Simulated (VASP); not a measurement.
Here is a VASP 6.6.1 calculation.

Contents of INCAR:

```
SYSTEM = TiH
PREC     = Accurate       ! precision mode
ENCUT    = 500            ! plane-wave cutoff, eV
EDIFF    = 1E-6           ! SCF threshold, eV
ISMEAR   = 0              ! smearing method
SIGMA    = 0.1            ! smearing width, eV
LREAL    = .False.        ! projectors in reciprocal space
LASPH    = .True.         ! aspherical terms in the spheres
NELM     = 120            ! most SCF steps
ALGO     = Normal         ! electronic algorithm
ISIF     = 2              ! what is computed and relaxed
LWAVE    = .False.        ! write WAVECAR
LCHARG   = .False.        ! write CHGCAR
GGA      = PE             ! functional
NBANDS   = 14             ! bands
GGA_COMPAT= .False.
```

File KPOINTS:

```
Automatic mesh
0
Gamma
  18 18 18
  0 0 0
```

File POSCAR:

```
TiH
1.0
    2.5426235729      0.0000000000      0.0000000000
    0.0000000000      2.5426235729      0.0000000000
    0.0000000000      0.0000000000      2.5426235729
Ti H
1 1
Direct
    0.0000000000      0.0000000000      0.0000000000
    0.5000000000      0.5000000000      0.5000000000
```

Potentials or basis: VASP PAW PBE potentials, release 64 (Ti_sv, H).

The run is started by

```console
$ cat potpaw_PBE.64/Ti_sv/POTCAR potpaw_PBE.64/H/POTCAR > POTCAR
$ mpirun -np 1 vasp_std > vasp.out
```

(1) Estimate the band gap on the k mesh.

(2) Estimate the pressure.

Results:

(1) zero (an odd number of electrons rules out a gap without spin polarisation).

(2) 19.7 GPa.

Caveat: the cell stands under pressure; an odd number of electrons without spin polarisation forces a metal; a magnetic or distorted state may lie lower.

Run time: the PBE single point behind this (2 atoms in its input) took 35 s of wall time on one MPI rank of Intel Xeon (Emerald Rapids). The host was shared with other jobs.
